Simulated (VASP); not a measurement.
A run of VASP 6.6.1 is set up as follows.

The input INCAR:

```
ALGO     = Normal         # electronic algorithm
EDIFF    = 1E-7           # SCF threshold, eV
ENCUT    = 520            # plane-wave cutoff, eV
GGA      = CA             # functional
ISIF     = 2              # what is computed and relaxed
ISMEAR   = 0              # smearing method
ISPIN    = 2              # spin polarisation
LASPH    = T              # aspherical terms in the spheres
LCHARG   = F              # write CHGCAR
LDAU     = T              # DFT+U
LDAUJ    = 0 0          
LDAUL    = 2 -1           # shell
LDAUPRINT= 1            
LDAUTYPE = 2            
LDAUU    = 4.9 0          # U, eV
LMAXMIX  = 4              # l up to which the mixer works
LORBIT   = 11             # projections on sites
LREAL    = F              # projectors in reciprocal space
LWAVE    = F              # write WAVECAR
MAGMOM   = 3.05 3.05 3.05 3.05 3.05 3.05 0.07 0.07 # initial moments
NBANDS   = 43             # bands
NELM     = 150            # most SCF steps
PREC     = Accurate       # precision mode
SIGMA    = 0.03           # smearing width, eV
```

File KPOINTS:

```
k-points
0
Gamma
  5 5 5
```

POSCAR

```
Fe3N
1.0
    4.7890018800      0.0000000000      0.0000000000
   -2.3945009400      4.1473972900      0.0000000000
    0.0000000000      0.0000000000      4.4100000000
Fe N
6 2
Direct
    0.3333000000      0.3333000000      0.0000000000
    0.6667000000      0.0000000000      0.0000000000
    0.0000000000      0.6667000000      0.0000000000
    0.6667000000      0.6667000000      0.5000000000
    0.0000000000      0.3333000000      0.5000000000
    0.3333000000      0.0000000000      0.5000000000
    0.3333333300      0.6666666700      0.2500000000
    0.6666666700      0.3333333300      0.7500000000
```

Potentials or basis: VASP PAW LDA potentials, release 64 (Fe, N).

The run is started by

```sh
$ cat potpaw_LDA.64/Fe/POTCAR potpaw_LDA.64/N/POTCAR > POTCAR
$ mpirun -np 1 vasp_std > vasp.out
```

Task: What does it give for the site moments?

Result: Fe +3.21; N +0.07 μB.

Task: What does it give for the net moment?

Result: 18.70 μB per cell.

Task: Estimate the pressure.

Result: -1.6 GPa.

Eigenvalues of the final occupation matrices:
```tsv
site	spin	trace	eigenvalues
site 1 d	1	4.77	0.94 0.95 0.95 0.96 0.97
site 1 d	2	1.53	0.14 0.19 0.32 0.36 0.53
site 2 d	1	4.77	0.94 0.95 0.95 0.96 0.97
site 2 d	2	1.53	0.14 0.19 0.32 0.36 0.53
site 3 d	1	4.77	0.94 0.95 0.95 0.96 0.97
site 3 d	2	1.53	0.14 0.19 0.32 0.36 0.53
site 4 d	1	4.77	0.94 0.95 0.95 0.96 0.97
site 4 d	2	1.53	0.14 0.19 0.32 0.36 0.53
site 5 d	1	4.77	0.94 0.95 0.95 0.96 0.97
site 5 d	2	1.53	0.14 0.19 0.32 0.36 0.53
site 6 d	1	4.77	0.94 0.95 0.95 0.96 0.97
site 6 d	2	1.53	0.14 0.19 0.32 0.36 0.53
```

Caveat: the stress differs along the axes, from -4 to 2 GPa; the run started ferromagnetic, and an antiferromagnetic order may lie lower in energy. The state reached can hang on the start; a lower one may exist.

Cost: the LDA+U single point behind this (8 atoms in its input) took 15 min of wall time on one MPI rank of Intel Xeon Platinum 8259CL (Skylake/Cascade Lake). The host was shared with other jobs, which can slow a run.
